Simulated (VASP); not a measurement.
Here is a VASP 6.6.1 calculation.

The input INCAR:

```
PREC     = Accurate       # precision mode
ENCUT    = 600            # plane-wave cutoff, eV
EDIFF    = 1E-6           # SCF threshold, eV
ISMEAR   = -1             # smearing method
SIGMA    = 0.02           # smearing width, eV
LREAL    = F              # projectors in reciprocal space
LASPH    = T              # aspherical terms in the spheres
NELM     = 120            # most SCF steps
ALGO     = Normal         # electronic algorithm
ISIF     = 2              # what is computed and relaxed
LWAVE    = F              # write WAVECAR
LCHARG   = F              # write CHGCAR
NBANDS   = 26             # bands
GGA_COMPAT= F
```

The input KPOINTS:

```
regular mesh
0
Gamma
  11 11 6
```

Contents of POSCAR:

```
ZnO
1.0
    3.2493987239     -0.0162469936     -0.0162469936
   -1.6387696711      2.8221853387     -0.0059468124
   -0.0260190000     -0.0260190000      5.2038000000
Zn O
2 2
Direct
    0.3333333333      0.6666666667      0.0000000000
    0.6666666667      0.3333333333      0.5000000000
    0.3333333333      0.6666666667      0.3821000000
    0.6666666667      0.3333333333      0.8821000000
```

Potentials or basis: VASP PAW LDA potentials, release 64 (Zn, O).

Command:

```sh
$ cat potpaw_LDA.64/Zn/POTCAR potpaw_LDA.64/O/POTCAR > POTCAR
$ mpirun -np 1 vasp_std > vasp.out
```

Task: Estimate the band gap on the k mesh.

Result: 0.72 eV.

Task: What does it give for the pressure?

Result: -6.2 GPa.

Task: Estimate the largest force.

Result: 0.130 eV/Å.

Forces in eV/Å, atoms in the order of the input:
```
Zn   0.106  0.041  0.043
Zn  -0.025  0.039  0.041
O    0.035 -0.039 -0.040
O   -0.115 -0.041 -0.044
```

Caveat: the cell differs from its parent crystal (equal xy, yz and zx shear strains of -1 %); the cell stands under tension.

Run time: the LDA single point behind this (4 atoms in its input) took 15 min (wall time) on one MPI rank of Intel Xeon 8259CL. The host was shared with other jobs, which can slow a run.
